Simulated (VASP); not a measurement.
# ZrTe3Pd (P-3m1) in VASP: single point with PBE

Aim: the single point of ZrTe3Pd with PBE.

All numbers are computed with VASP 6.6.1; they aren't measurements. Logs are shortened: lines on timing, memory, paths and dates and some standing lists are left out, and cuts for length are marked.

## Step 1: The cell of the first run

The structure is trigonal, space group P-3m1 (No. 164). The conventional cell has a = 4.048 Å, b = 4.048 Å, c = 18.846 Å, α = 90.00°, β = 90.00°, γ = 120.00°. Within 3.8 Å of Zr (site symmetry 3m) lie 6 Te at 2.92 to 2.94 Å and 1 Pd at 3.33 Å. Te (site symmetry 3m) has 3 Pd at 2.70 Å and 3 Te at 3.58 Å within 3.6 Å. Te (site symmetry 3m) has 3 Zr at 2.94 Å and 12 Te at 3.77 to 4.24 Å within 4.3 Å. Within 3.7 Å of Te (site symmetry 3m) lie 3 Pd at 2.82 Å and 3 Zr at 2.92 Å. Within 3.6 Å of Pd (site symmetry -3m) lie 6 Te at 2.70 Å. Pd (site symmetry -3m) has 6 Te at 2.82 Å and 2 Zr at 3.33 Å within 3.7 Å.

## Step 2: Single point, PBE

INCAR

```
  PREC = Accurate
  ENCUT = 500
  EDIFF = 1E-6
  ISMEAR = 0
  SIGMA = 0.2
  LREAL = False
  LASPH = True
  NELM = 120
  ALGO = Normal
  ISIF = 2
  LWAVE = False
  LCHARG = False
  GGA = PE
  NBANDS = 51
  GGA_COMPAT = False
```

KPOINTS

```
Automatic mesh
0
Gamma
  5 5 1
```

POSCAR

```
ZrTe3Pd
1.0
    4.0481163211      0.0000000000      0.0000000000
   -2.0240581605      3.5057715715      0.0000000000
    0.0000000000      0.0000000000     18.8461438168
Zr Te Pd
2 6 2
Direct
    0.0000000000      0.0000000000      0.8234962711
    0.0000000000      0.0000000000      0.1765037289
    0.3333333333      0.6666666667      0.4281722564
    0.6666666667      0.3333333333      0.5718277436
    0.3333333333      0.6666666667      0.7286208351
    0.6666666667      0.3333333333      0.9164119910
    0.3333333333      0.6666666667      0.0835880090
    0.6666666667      0.3333333333      0.2713791649
    0.0000000000      0.0000000000      0.5000000000
    0.0000000000      0.0000000000      0.0000000000
```

Potentials or basis: VASP PAW PBE potentials, release 64 (Zr_sv, Te, Pd).

On the command line:

```console
cat potpaw_PBE.64/Zr_sv/POTCAR potpaw_PBE.64/Te/POTCAR potpaw_PBE.64/Pd/POTCAR > POTCAR
mpirun -np 1 vasp_std > vasp.out
```

OUTCAR:

```text
PREC = Accurate
   ENCUT = 500
   EDIFF = 1E-6
   ISMEAR = 0
   LREAL = False
   LASPH = True
   NELM = 120
   ISIF = 2
   GGA = PE

 ion  position               nearest neighbor table
   1  0.000  0.000  0.823-   6 2.92   6 2.92   6 2.92   5 2.94   5 2.94   5 2.94  10 3.33
   2  0.000  0.000  0.177-   7 2.92   7 2.92   7 2.92   8 2.94   8 2.94   8 2.94  10 3.33
   3  0.333  0.667  0.428-   9 2.70   9 2.70   9 2.70   4 3.58   4 3.58   4 3.58
   4  0.667  0.333  0.572-   9 2.70   9 2.70   9 2.70   3 3.58   3 3.58   3 3.58
   5  0.333  0.667  0.729-   1 2.94   1 2.94   1 2.94
   6  0.667  0.333  0.916-  10 2.82  10 2.82  10 2.82   1 2.92   1 2.92   1 2.92
   7  0.333  0.667  0.084-  10 2.82  10 2.82  10 2.82   2 2.92   2 2.92   2 2.92
   8  0.667  0.333  0.271-   2 2.94   2 2.94   2 2.94
   9  0.000  0.000  0.500-   3 2.70   4 2.70   3 2.70   4 2.70   4 2.70   3 2.70
  10  0.000  0.000  0.000-   6 2.82   7 2.82   7 2.82   6 2.82   6 2.82   7 2.82   1 3.33   2 3.33

  LATTYP: Found a hexagonal cell.
 ALAT       =     4.0481163211
 C/A-ratio  =     4.6555341601

  Lattice vectors:

 A1 = (   4.0481163211,   0.0000000000,   0.0000000000)
 A2 = (  -2.0240581605,   3.5057715715,   0.0000000000)
 A3 = (   0.0000000000,   0.0000000000,  18.8461438168)

Analysis of symmetry for initial positions (statically):
=====================================================================
 Subroutine PRICEL returns:
 Original cell was already a primitive cell.

 Routine SETGRP: Setting up the symmetry group for a
 hexagonal supercell.

 Subroutine GETGRP returns: Found 12 space group operations
 (whereof 12 operations were pure point group operations)
 out of a pool of 24 trial point group operations.

The static configuration has the point symmetry D_3d.

Analysis of symmetry for dynamics (positions and initial velocities):
=====================================================================
 Subroutine PRICEL returns:
 Original cell was already a primitive cell.

 Routine SETGRP: Setting up the symmetry group for a
 hexagonal supercell.

 Subroutine GETGRP returns: Found 12 space group operations
 (whereof 12 operations were pure point group operations)
 out of a pool of 24 trial point group operations.

The dynamic configuration has the point symmetry D_3d.

 Subroutine INISYM returns: Found 12 space group operations
 (whereof 12 operations are pure point group operations),
 and found     1 'primitive' translations

----------------------------------------------------------------------------------------

                                     Primitive cell

  volume of cell :     267.4602

  direct lattice vectors                    reciprocal lattice vectors
     4.048116321  0.000000000  0.000000000     0.247028475  0.142621956  0.000000000
    -2.024058161  3.505771571  0.000000000     0.000000000  0.285243913  0.000000000
     0.000000000  0.000000000 18.846143817     0.000000000  0.000000000  0.053061253

  length of vectors
     4.048116321  4.048116321 18.846143817     0.285243913  0.285243913  0.053061253

  position of ions in fractional coordinates (direct lattice)
     0.000000000  0.000000000  0.823496271
     0.000000000  0.000000000  0.176503729
     0.333333333  0.666666667  0.428172256
     0.666666667  0.333333333  0.571827744
     0.333333333  0.666666667  0.728620835
     0.666666667  0.333333333  0.916411991
     0.333333333  0.666666667  0.083588009
     0.666666667  0.333333333  0.271379165
     0.000000000  0.000000000  0.500000000
     0.000000000  0.000000000  0.000000000

  ion indices of the primitive-cell ions
   primitive index   ion index
                 1           1
                 2           2
                 3           3
                 4           4
                 5           5
                 6           6
                 7           7
                 8           8
                 9           9
                10          10

----------------------------------------------------------------------------------------

 KPOINTS: Automatic mesh

Automatic generation of k-mesh.
 Grid dimensions read from file:
 generate k-points for:    5    5    1

 Generating k-lattice:

  Cartesian coordinates                     Fractional coordinates (reciprocal lattice)
     0.049405695  0.028524391  0.000000000     0.200000000  0.000000000  0.000000000
     0.000000000  0.057048783  0.000000000     0.000000000  0.200000000  0.000000000
     0.000000000  0.000000000  0.053061253     0.000000000  0.000000000  1.000000000

  Length of vectors
     0.057048783  0.057048783  0.053061253

  Shift w.r.t. Gamma in fractional coordinates (k-lattice)
     0.000000000  0.000000000  0.000000000

 Subroutine IBZKPT returns following result:
 ===========================================

 Found      5 irreducible k-points:

 Following reciprocal coordinates:
            Coordinates               Weight
  0.000000  0.000000  0.000000      1.000000
  0.200000  0.000000  0.000000      6.000000
  0.400000  0.000000  0.000000      6.000000
  0.200000  0.200000  0.000000      6.000000
  0.400000  0.200000  0.000000      6.000000
   k-points           NKPTS =      5   k-points in BZ     NKDIM =      5   number of bands    NBANDS=     51
   number of dos      NEDOS =    301   number of ions     NIONS =     10
   total plane-waves  NPLWV = 126000
   dimension x,y,z NGX =    30 NGY =   30 NGZ =  140
   dimension x,y,z NGXF=    60 NGYF=   60 NGZF=  280
   ions per type =               2   6   2
   NGX,Y,Z   is equivalent  to a cutoff of  12.32, 12.32, 12.35 a.u.
   NGXF,Y,Z  is equivalent  to a cutoff of  24.64, 24.64, 24.70 a.u.
 SYSTEM =  unknown system
   PREC   = accura    normal or accurate (medium, high low for compatibility)
   ISTART =      0    job   : 0-new  1-cont  2-samecut
   ICHARG =      2    charge: 1-file 2-atom 10-const
   ISPIN  =      1    spin polarized calculation?
   LNONCOLLINEAR =      F non collinear calculations
   LSORBIT =      F    spin-orbit coupling
   LASPH  =      T    aspherical Exc in radial PAW
   ENCUT  =  500.0 eV  36.75 Ry    6.06 a.u.   7.38  7.38 34.36*2*pi/ulx,y,z
   NELM   =    120;   NELMIN=  2; NELMDL= -5     # of ELM steps
   EDIFF  = 0.1E-05   stopping-criterion for ELM
   LREAL  =      F    real-space projection
   EDIFFG = 0.1E-04   stopping-criterion for IOM
   NSW    =      0    number of steps for IOM
   IBRION =     -1    ionic relax: 0-MD 1-quasi-New 2-CG
   NFREE  =      0    steps in history (QN), initial steepest desc. (CG)
   ISIF   =      2    stress and relaxation
   ISYM   =      2    0-nonsym 1-usesym 2-fastsym
   POTIM  = 0.5000    time-step for ionic-motion
   TEBEG  =    0.0;   TEEND  =   0.0 temperature during run
   PSTRESS=    0.0 pullay stress
   NELECT =      80.0000    total number of electrons
   NUPDOWN=      -1.0000    fix difference up-down
   EMIN   =  10.00;   EMAX   =-10.00  energy-range for DOS
   EFERMI =   0.00;   METHOD = LEGACY
   ISMEAR =     0;   SIGMA  =   0.20  broadening in eV -4-tet -1-fermi 0-gaus
   EFERMI_NEDOS =   21; number of points for ismear=-14 and -15
   IALGO  =     38    algorithm
   IMIX   =      4    mixing-type and parameters
     AMIX     =   0.40;   BMIX     =  1.00
     AMIX_MAG =   1.60;   BMIX_MAG =  1.00
  volume/ion in A,a.u.               =      26.75       180.49
  Fermi-wavevector in a.u.,A,eV,Ry     =   1.094843  2.068953 16.309044  1.198681
  Thomas-Fermi vector in A             =   2.231155
   LORBIT       =      0    0 simple, 1 ext, 2 COOP (PROOUT), +10 PAW based schemes
   GGA     = PE    functional components
   LHFCALC =     F    Hartree Fock is set to
   AEXX    =    0.0000 exact exchange contribution
   IVDW    =     0    specifies the selected vdW correction
   LEPSILON=     F    determine dielectric tensor
   LRPA    =     F    only Hartree local field effects (RPA)
 non-spin polarized calculation
 Gauss-broadening in eV      SIGMA  =   0.20
  energy-cutoff  :      500.00
  volume of cell :      267.46
 maximum number of plane-waves:      6843
 NGX is ok and might be reduce to    30
   NGX = 15   NGY = 15   NGZ = 69

 number of electron      80.0000004 magnetization

 Free energy of the ion-electron system (eV)
  ---------------------------------------------------
  ext. energy  EPLUGINS =         0.00000000
  ---------------------------------------------------
  free energy    TOTEN  =       -52.54240053 eV

  energy without entropy =      -52.49951980  energy(sigma->0) =      -52.52096017

 E-fermi :   7.4519     XC(G=0): -10.0554

 val. band max:        7.4227964492   @ k =   0.2000   0.0000   0.0000
 cond. band min:       7.7816516829   @ k =   0.2000   0.0000   0.0000
 fundamental gap:      0.3588552337
 Fermi energy:         7.4519310937

 k-point     1 :       0.0000    0.0000    0.0000
  band No.  band energies     occupation
      1     -42.2606      2.00000
      2     -42.2606      2.00000
      3     -20.2882      2.00000
      4     -20.2877      2.00000
      5     -20.2575      2.00000
      6     -20.2575      2.00000
[... 43 lines left out ...]
     50      10.7158      0.00000
     51      10.9708      0.00000

 k-point     2 :       0.2000    0.0000    0.0000
  band No.  band energies     occupation
      1     -42.2589      2.00000
      2     -42.2589      2.00000
      3     -20.2884      2.00000
      4     -20.2884      2.00000
      5     -20.2803      2.00000
      6     -20.2798      2.00000
[... 43 lines left out ...]
     50      10.3750      0.00000
     51      10.4821      0.00000

 k-point     3 :       0.4000    0.0000    0.0000
  band No.  band energies     occupation
      1     -42.2562      2.00000
      2     -42.2562      2.00000
      3     -20.3370      2.00000
      4     -20.3370      2.00000
      5     -20.2752      2.00000
      6     -20.2752      2.00000
[... 43 lines left out ...]
     50      10.3616      0.00000
     51      10.8407      0.00000

 k-point     4 :       0.2000    0.2000    0.0000
  band No.  band energies     occupation
      1     -42.2567      2.00000
      2     -42.2567      2.00000
      3     -20.3195      2.00000
      4     -20.3195      2.00000
      5     -20.2818      2.00000
      6     -20.2817      2.00000
[... 43 lines left out ...]
     50      10.3350      0.00000
     51      10.5309      0.00000

 k-point     5 :       0.4000    0.2000    0.0000
  band No.  band energies     occupation
      1     -42.2554      2.00000
      2     -42.2554      2.00000
      3     -20.3343      2.00000
      4     -20.3343      2.00000
      5     -20.2962      2.00000
      6     -20.2962      2.00000
[... 43 lines left out ...]
     50      10.2986      0.00000
     51      10.5374      0.00000

------------------------ aborting loop because EDIFF is reached ----------------------------------------

  FORCE on cell =-STRESS in cart. coord.  units (eV):
  Direction    XX          YY          ZZ          XY          YZ          ZX
  --------------------------------------------------------------------------------------
  -------------------------------------------------------------------------------------
  Total        0.1132748      0.1132748     -0.1934348      0.0000000      0.0000000      0.0000000
  in kB        0.6785543      0.6785543     -1.1587402      0.0000000      0.0000000      0.0000000
  external PRESSURE =       0.0661228 kB  Pullay stress =       0.0000000 kB

 VOLUME and BASIS-vectors are now :
 -----------------------------------------------------------------------------
  energy-cutoff  :      500.00
  volume of cell :      267.46
      direct lattice vectors                 reciprocal lattice vectors
     4.048116321  0.000000000  0.000000000     0.247028475  0.142621956  0.000000000
    -2.024058161  3.505771571  0.000000000     0.000000000  0.285243913  0.000000000
     0.000000000  0.000000000 18.846143817     0.000000000  0.000000000  0.053061253

 POSITION                                       TOTAL-FORCE (eV/Angst)
 -----------------------------------------------------------------------------------
      0.00000      0.00000     15.51973         0.000000      0.000000      0.002450
      0.00000      0.00000      3.32641        -0.000000     -0.000000     -0.002450
     -0.00000      2.33718      8.06940         0.000000      0.000000     -0.034364
      2.02406      1.16859     10.77675        -0.000000     -0.000000      0.034364
     -0.00000      2.33718     13.73169        -0.000000      0.000000     -0.014130
      2.02406      1.16859     17.27083         0.000000      0.000000      0.023808
     -0.00000      2.33718      1.57531         0.000000     -0.000000     -0.023808
      2.02406      1.16859      5.11445         0.000000     -0.000000      0.014130
      0.00000      0.00000      9.42307         0.000000      0.000000      0.000000
      0.00000      0.00000      0.00000         0.000000      0.000000      0.000000
 -----------------------------------------------------------------------------------
    total drift:                               -0.000000     -0.000000      0.000000

  FREE ENERGIE OF THE ION-ELECTRON SYSTEM (eV)
  ---------------------------------------------------
  free  energy   TOTEN  =       -52.5424005334 eV

  energy  without entropy=      -52.4995198002  energy(sigma->0) =      -52.52096017
```

Run time: 1.7 min. Hardware: 1 thread of Intel Xeon (Emerald Rapids), shared host; peak memory 0.37 GiB.

Results:

```
Free energy            : -52.5424 eV
Pressure               : 0.0 GPa
Largest force          : 0.034 eV/Å
Band gap on the k mesh : zero (bands 40 and 41 overlap by 0.58 eV)
```

Forces in eV/Å, atoms in the order of the input:
```
Zr   0.000  0.000  0.002
Zr   0.000  0.000 -0.002
Te   0.000  0.000 -0.034
Te   0.000  0.000  0.034
Te   0.000  0.000 -0.014
Te   0.000  0.000  0.024
Te   0.000  0.000 -0.024
Te   0.000  0.000  0.014
Pd   0.000  0.000  0.000
Pd   0.000  0.000  0.000
```

Caveat: spin-orbit coupling is left out, which moves the levels of the heavy elements; this functional lacks dispersion, which binds layers or chains, so the pressure and a relaxed spacing across them are unreliable.

The gap in the log of VASP goes by the Fermi energy; the results here count the filled bands.